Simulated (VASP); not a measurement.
Wanted: the native input for a VASP 6.6.1 run.

| Quantity | Value |
| --- | --- |
| Task | single point |
| Functional | LDA |
| Potentials or basis | VASP PAW LDA potentials, release 64 (Ca_sv) |
| Cutoff | 520 eV |
| k mesh | 16 × 16 × 16 |
| Occupations | gaussian, width 0.15 eV |
| Spin | no spin polarisation |
| Dipole correction | no |
| Further INCAR settings | ALGO = Fast; EDIFF = 1e-07; NBANDS = 11 |

The structure of Ca lies in POSCAR:

```
Ca
1.0
   -1.9957135922      1.9957135922      2.8219390194
    1.9957135922     -1.9957135922      2.8219390194
    1.9957135922      1.9957135922     -2.8219390194
Ca
1
Direct
    0.0000000000      0.0000000000      0.0000000000
```

This cell differs from its parent crystal: ratio of the length along z to the lengths across it x 1.414, volume and fractional coordinates fixed.

One way to write it, as run:

INCAR

```
PREC = Accurate
ENCUT = 520
EDIFF = 1E-7
ISMEAR = 0
SIGMA = 0.15
LREAL = F
LASPH = T
NELM = 80
ALGO = Fast
ISIF = 2
LWAVE = F
LCHARG = T
LELF = T
LVHAR = T
NBANDS = 11
```

KPOINTS

```
Automatic mesh
0
Gamma
  16 16 16
```

Potentials or basis: VASP PAW LDA potentials, release 64 (Ca_sv).

Launch:

```console
$ cat potpaw_LDA.64/Ca_sv/POTCAR > POTCAR
$ mpirun -np 1 vasp_std > vasp.out
```

It gave:

```yaml
Pressure: -2.5 GPa
Band_gap_on_the_k_mesh: zero (bands 5 and 6 overlap by 0.36 eV)
```

Wall time 4.1 min on 1 thread of Intel Xeon 8481C (shared host), peak memory 0.28 GiB.
